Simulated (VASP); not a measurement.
Write the native input for VASP 6.6.1 that does the following.

```
Task                   : single point
Functional             : LDA
Potentials or basis    : VASP PAW LDA potentials, release 64 (Pt, Li_sv)
Cutoff                 : 750 eV
k mesh                 : 9 × 9 × 5
Occupations            : gaussian, width 0.1 eV
Spin                   : no spin polarisation
Dipole correction      : no
Further INCAR settings : ALGO = Normal; EDIFF = 1e-06; NBANDS = 15
```

The structure of Li2Pt lies in POSCAR:

```
Li2Pt
1.0
    2.6772419458      0.0000000000      0.0000000000
   -1.3386209729      2.3185595372      0.0000000000
    0.0000000000      0.0000000000      6.3997919719
Pt Li
1 2
Direct
    0.0000000000      0.0000000000      0.0000000000
    0.3333333333      0.6666666667      0.3135703955
    0.6666666667      0.3333333333      0.6864296045
```

The input as run:

INCAR

```
SYSTEM = Li2Pt
  ALGO = Normal
  EDIFF = 1E-6
  ENCUT = 750
  GGA = CA
  GGA_COMPAT = .False.
  ISIF = 2
  ISMEAR = 0
  LASPH = .True.
  LCHARG = .False.
  LREAL = .False.
  LWAVE = .False.
  NBANDS = 15
  NELM = 120
  PREC = Accurate
  SIGMA = 0.1
```

KPOINTS

```
k-points
0
Gamma
  9 9 5
  0 0 0
```

Potentials or basis: VASP PAW LDA potentials, release 64 (Pt, Li_sv).

Run with:

```bash
$ cat potpaw_LDA.64/Pt/POTCAR potpaw_LDA.64/Li_sv/POTCAR > POTCAR
$ mpirun -np 1 vasp_std > vasp.out
```

Results of the run:

```json
{
  "Pressure": "5.1 GPa",
  "Largest force": "0.010 eV/Å",
  "Band gap on the k mesh": "zero (bands 8 and 9 overlap by 4.40 eV)"
}
```

Caveat: the cell stands under pressure; spin-orbit coupling is left out, which moves the levels of the heavy elements.

It took 22 s on 1 thread of Intel(R) Xeon(R) Processor (Emerald Rapids), on a shared host, peak memory 0.19 GiB.
